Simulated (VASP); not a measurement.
# Br (Fm-3m) in VASP: notebook, part 2 of 3

VASP 6.6.1.

## Step 3: Single point, PBE (21.62 Å³/atom)

Input file INCAR:

```
SYSTEM = Br
ALGO = Normal
EDIFF = 1E-6
ENCUT = 500
GGA = PE
GGA_COMPAT = .False.
ISIF = 2
ISMEAR = -1
LASPH = .True.
LCHARG = .False.
LREAL = .False.
LWAVE = .False.
NBANDS = 10
NELM = 120
PREC = Accurate
SIGMA = 0.08
```

Input file KPOINTS:

```
k-points
0
Gamma
  15 15 15
  0 0 0
```

Input file POSCAR:

```
Br
1.0
    0.0000000000      2.2109863075      2.2109863075
    2.2109863075      0.0000000000      2.2109863075
    2.2109863075      2.2109863075      0.0000000000
Br
1
Direct
    0.0000000000      0.0000000000      0.0000000000
```

Potentials or basis: VASP PAW PBE potentials, release 64 (Br).

Started as:

```sh
$ cat potpaw_PBE.64/Br/POTCAR > POTCAR
$ mpirun -np 1 vasp_std > vasp.out
```

OUTCAR:

```text
SYSTEM = Br
   EDIFF = 1E-6
   ENCUT = 500
   GGA = PE
   ISIF = 2
   ISMEAR = -1
   LASPH = .True.
   LREAL = .False.
   NELM = 120
   PREC = Accurate

 ion  position               nearest neighbor table
   1  0.000  0.000  0.000-

  LATTYP: Found a face centered cubic cell.
 ALAT       =     4.4219726150

  Lattice vectors:

 A1 = (   0.0000000000,   2.2109863075,   2.2109863075)
 A2 = (   2.2109863075,   0.0000000000,   2.2109863075)
 A3 = (   2.2109863075,   2.2109863075,   0.0000000000)

Analysis of symmetry for initial positions (statically):
=====================================================================
 Subroutine PRICEL returns:
 Original cell was already a primitive cell.

 Routine SETGRP: Setting up the symmetry group for a
 face centered cubic supercell.

 Subroutine GETGRP returns: Found 48 space group operations
 (whereof 48 operations were pure point group operations)
 out of a pool of 48 trial point group operations.

The static configuration has the point symmetry O_h .

Analysis of symmetry for dynamics (positions and initial velocities):
=====================================================================
 Subroutine PRICEL returns:
 Original cell was already a primitive cell.

 Routine SETGRP: Setting up the symmetry group for a
 face centered cubic supercell.

 Subroutine GETGRP returns: Found 48 space group operations
 (whereof 48 operations were pure point group operations)
 out of a pool of 48 trial point group operations.

The dynamic configuration has the point symmetry O_h .

 Subroutine INISYM returns: Found 48 space group operations
 (whereof 48 operations are pure point group operations),
 and found     1 'primitive' translations

----------------------------------------------------------------------------------------

                                     Primitive cell

  volume of cell :      21.6166

  direct lattice vectors                    reciprocal lattice vectors
     0.000000000  2.210986307  2.210986307    -0.226143418  0.226143418  0.226143418
     2.210986307  0.000000000  2.210986307     0.226143418 -0.226143418  0.226143418
     2.210986307  2.210986307  0.000000000     0.226143418  0.226143418 -0.226143418

  length of vectors
     3.126806822  3.126806822  3.126806822     0.391691889  0.391691889  0.391691889

  position of ions in fractional coordinates (direct lattice)
     0.000000000  0.000000000  0.000000000

  ion indices of the primitive-cell ions
   primitive index   ion index
                 1           1

----------------------------------------------------------------------------------------

 KPOINTS: k-points

Automatic generation of k-mesh.
 Grid dimensions read from file:
 generate k-points for:   15   15   15

 Generating k-lattice:

  Cartesian coordinates                     Fractional coordinates (reciprocal lattice)
    -0.015076228  0.015076228  0.015076228     0.066666667  0.000000000  0.000000000
     0.015076228 -0.015076228  0.015076228     0.000000000  0.066666667  0.000000000
     0.015076228  0.015076228 -0.015076228     0.000000000  0.000000000  0.066666667

  Length of vectors
     0.026112793  0.026112793  0.026112793

  Shift w.r.t. Gamma in fractional coordinates (k-lattice)
     0.000000000  0.000000000  0.000000000

 Subroutine IBZKPT returns following result:
 ===========================================

 Found    120 irreducible k-points:

 Following reciprocal coordinates:
            Coordinates               Weight
  0.000000  0.000000  0.000000      1.000000
  0.066667  0.000000  0.000000      8.000000
  0.133333  0.000000  0.000000      8.000000
  0.200000  0.000000  0.000000      8.000000
  0.266667  0.000000  0.000000      8.000000
  0.333333  0.000000  0.000000      8.000000
[... 16 lines left out ...]
  0.133333  0.133333  0.000000      6.000000
  0.200000  0.133333  0.000000     24.000000
 [... further k-points ...]
   k-points           NKPTS =    120   k-points in BZ     NKDIM =    120   number of bands    NBANDS=     10
   number of dos      NEDOS =    301   number of ions     NIONS =      1
   total plane-waves  NPLWV =  13824
   dimension x,y,z NGX =    24 NGY =   24 NGZ =   24
   dimension x,y,z NGXF=    48 NGYF=   48 NGZF=   48
   ions per type =               1
   NGX,Y,Z   is equivalent  to a cutoff of  12.76, 12.76, 12.76 a.u.
   NGXF,Y,Z  is equivalent  to a cutoff of  25.52, 25.52, 25.52 a.u.
 SYSTEM =  Br
   PREC   = accura    normal or accurate (medium, high low for compatibility)
   ISTART =      0    job   : 0-new  1-cont  2-samecut
   ICHARG =      2    charge: 1-file 2-atom 10-const
   ISPIN  =      1    spin polarized calculation?
   LNONCOLLINEAR =      F non collinear calculations
   LSORBIT =      F    spin-orbit coupling
   LASPH  =      T    aspherical Exc in radial PAW
   ENCUT  =  500.0 eV  36.75 Ry    6.06 a.u.   5.70  5.70  5.70*2*pi/ulx,y,z
   NELM   =    120;   NELMIN=  2; NELMDL= -5     # of ELM steps
   EDIFF  = 0.1E-05   stopping-criterion for ELM
   LREAL  =      F    real-space projection
   EDIFFG = 0.1E-04   stopping-criterion for IOM
   NSW    =      0    number of steps for IOM
   IBRION =     -1    ionic relax: 0-MD 1-quasi-New 2-CG
   NFREE  =      0    steps in history (QN), initial steepest desc. (CG)
   ISIF   =      2    stress and relaxation
   ISYM   =      2    0-nonsym 1-usesym 2-fastsym
   POTIM  = 0.5000    time-step for ionic-motion
   TEBEG  =    0.0;   TEEND  =   0.0 temperature during run
   PSTRESS=    0.0 pullay stress
   NELECT =       7.0000    total number of electrons
   NUPDOWN=      -1.0000    fix difference up-down
   EMIN   =  10.00;   EMAX   =-10.00  energy-range for DOS
   EFERMI =   0.00;   METHOD = LEGACY
   ISMEAR =    -1;   SIGMA  =   0.08  broadening in eV -4-tet -1-fermi 0-gaus
   EFERMI_NEDOS =   21; number of points for ismear=-14 and -15
   IALGO  =     38    algorithm
   IMIX   =      4    mixing-type and parameters
     AMIX     =   0.40;   BMIX     =  1.00
     AMIX_MAG =   1.60;   BMIX_MAG =  1.00
  volume/ion in A,a.u.               =      21.62       145.88
  Fermi-wavevector in a.u.,A,eV,Ry     =   1.124203  2.124436 17.195488  1.263833
  Thomas-Fermi vector in A             =   2.260874
   LORBIT       =      0    0 simple, 1 ext, 2 COOP (PROOUT), +10 PAW based schemes
   GGA     = PE    functional components
   LHFCALC =     F    Hartree Fock is set to
   AEXX    =    0.0000 exact exchange contribution
   IVDW    =     0    specifies the selected vdW correction
   LEPSILON=     F    determine dielectric tensor
   LRPA    =     F    only Hartree local field effects (RPA)
 non-spin polarized calculation
  energy-cutoff  :      500.00
  volume of cell :       21.62
 maximum number of plane-waves:       564
   NGX = 11   NGY = 11   NGZ = 11

 number of electron       6.9999998 magnetization

 Free energy of the ion-electron system (eV)
  ---------------------------------------------------
  ext. energy  EPLUGINS =         0.00000000
  ---------------------------------------------------
  free energy    TOTEN  =        -0.87811555 eV

  energy without entropy =       -0.85154613  energy(sigma->0) =       -0.86483084

 E-fermi :   3.8464     XC(G=0): -10.2694

 val. band max:        3.8417547009   @ k =  -0.3333   0.2000   0.0667
 cond. band min:       3.8481197328   @ k =   0.4000   0.2000   0.0667
 fundamental gap:      0.0063650319
 Fermi energy:         3.8464013752

 k-point     1 :       0.0000    0.0000    0.0000
  band No.  band energies     occupation
      1     -12.8612      2.00000
      2       5.1122      0.00000
      3       5.1122      0.00000
      4       5.1122      0.00000
      5      13.2109      0.00000
      6      16.4169      0.00000
      7      16.4169      0.00000
      8      16.4169      0.00000
      9      20.7123      0.00000
     10      21.3900      0.00000

 k-point     2 :       0.0667    0.0000    0.0000
  band No.  band energies     occupation
      1     -12.7925      2.00000
      2       4.6480      0.00009
      3       5.0650      0.00000
      4       5.0650      0.00000
      5      13.5537      0.00000
      6      16.1187      0.00000
      7      16.5517      0.00000
      8      16.5517      0.00000
      9      20.9650      0.00000
     10      20.9650      0.00000
[... 274 lines left out ...]
 k-point    24 :       0.2000    0.1333    0.0000
  band No.  band energies     occupation
      1     -12.2626      2.00000
      2       2.7625      2.00000
      3       4.2559      0.01190
      4       4.3411      0.00412
      5      14.0888      0.00000
      6      14.9267      0.00000
      7      17.2789      0.00000
      8      18.0903      0.00000
      9      18.9493      0.00000
     10      21.9004      0.00000

 [... further k-points ...]
[... 5 lines left out ...]
  --------------------------------------------------------------------------------------
  -------------------------------------------------------------------------------------
  Total        1.2928196      1.2928196      1.2928196     -0.0000000      0.0000000      0.0000000
  in kB       95.8209254     95.8209254     95.8209254     -0.0000000      0.0000000      0.0000000
  external PRESSURE =      95.8209254 kB  Pullay stress =       0.0000000 kB

 VOLUME and BASIS-vectors are now :
 -----------------------------------------------------------------------------
  energy-cutoff  :      500.00
  volume of cell :       21.62
      direct lattice vectors                 reciprocal lattice vectors
     0.000000000  2.210986307  2.210986307    -0.226143418  0.226143418  0.226143418
     2.210986307  0.000000000  2.210986307     0.226143418 -0.226143418  0.226143418
     2.210986307  2.210986307  0.000000000     0.226143418  0.226143418 -0.226143418

 POSITION                                       TOTAL-FORCE (eV/Angst)
 -----------------------------------------------------------------------------------
      0.00000      0.00000      0.00000         0.000000     -0.000000     -0.000000
 -----------------------------------------------------------------------------------
    total drift:                                0.000000     -0.000000     -0.000000

  FREE ENERGIE OF THE ION-ELECTRON SYSTEM (eV)
  ---------------------------------------------------
  free  energy   TOTEN  =        -0.8781155461 eV

  energy  without entropy=       -0.8515461316  energy(sigma->0) =       -0.86483084
```

It took 8.6 s on 1 thread of Intel Xeon 8481C, shared host; peak memory 0.15 GiB.

Results:

```yaml
Free_energy: -0.8781 eV
Pressure: 9.6 GPa
Band_gap_on_the_k_mesh: zero (an odd number of electrons rules out a gap without spin polarisation)
```

Caveat: the cell stands under pressure; an odd number of electrons without spin polarisation forces a metal; a magnetic or distorted state may lie lower.

(Part 2 of 3 ends here.)

The gap in the log of VASP goes by the Fermi energy; the results here count the filled bands.